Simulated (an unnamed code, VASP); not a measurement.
## CsLiCr2Te2S3: VASP beside the unnamed code

```xyz
9
Lattice="3.5805 -4.9368 0.0037 3.5805 4.9368 0.0037 -3.0482 0.0000 7.5281" Properties=species:S:1:pos:R:3 pbc="T T T"
Cs    0.4942    0.0000    0.1484
Li    2.5014    0.0000    4.2036
Cr    0.3438    2.0607    4.2407
Cr    0.3438   -2.0607    4.2407
Te    4.0621    1.4985    2.1783
Te    4.0621   -1.4985    2.1783
S     2.1813   -2.2548    5.4041
S     2.1813    2.2548    5.4041
S     0.1272    0.0000    3.7176
```

Alike in both runs: functional PBE; k mesh 6 × 6 × 4; occupations gaussian, width 0.1 eV; no spin polarisation.

The unnamed code relaxed the structure, and its values are those at the end. VASP's run is a single point on that final structure, the one shown.

|  | VASP | unnamed code |
| --- | --- | --- |
| version | VASP 6.6.1 | unnamed code |
| potentials or method | VASP PAW PBE potentials, release 64 (Cs_sv, Li_sv, Cr_pv, Te, S) | scalar-relativistic, plane waves, PAW |
| plane-wave cutoff (eV) | 750 | 420 |
| valence electrons in the cell | 66 | 90 |

VASP gave:

* gap on the k mesh at the Fermi level (eV): none
* pressure (GPa): 0.0
* rms of the force components (eV/Å): 0.006

**Question.** Estimate the unnamed code's values.

**Answer.** gap on the k mesh at the Fermi level (eV): none; pressure (GPa): 0.0; rms of the force components (eV/Å): 0.004.

A gap of «none» marks a metal or a gap that the smearing closes. VASP's potentials hold 66 valence electrons a cell and the unnamed code's 90, so a difference there can come from the potentials and not from the codes.

Spin-orbit coupling is off throughout.

Run times:

|  | VASP | unnamed code |
| --- | --- | --- |
| wall time | not given | 10 min |
| run on | 1 core | 1 thread |
| processor | Intel Xeon 8259CL | Intel Xeon Platinum 8488C (Sapphire Rapids) |
| launch command | `mpirun -np 1 vasp_std > vasp.out` | `dft run input.yaml --threads 1 --pin off --max-ram 2816MiB --backend cpu --events-out ev --progress --plain --runs-dir out` |

Each run was timed once on a host shared with other jobs, which can slow it. The unnamed code's time covers its whole relaxation, of 12 steps. The unnamed code was a development build. These times show the scale of the cost.
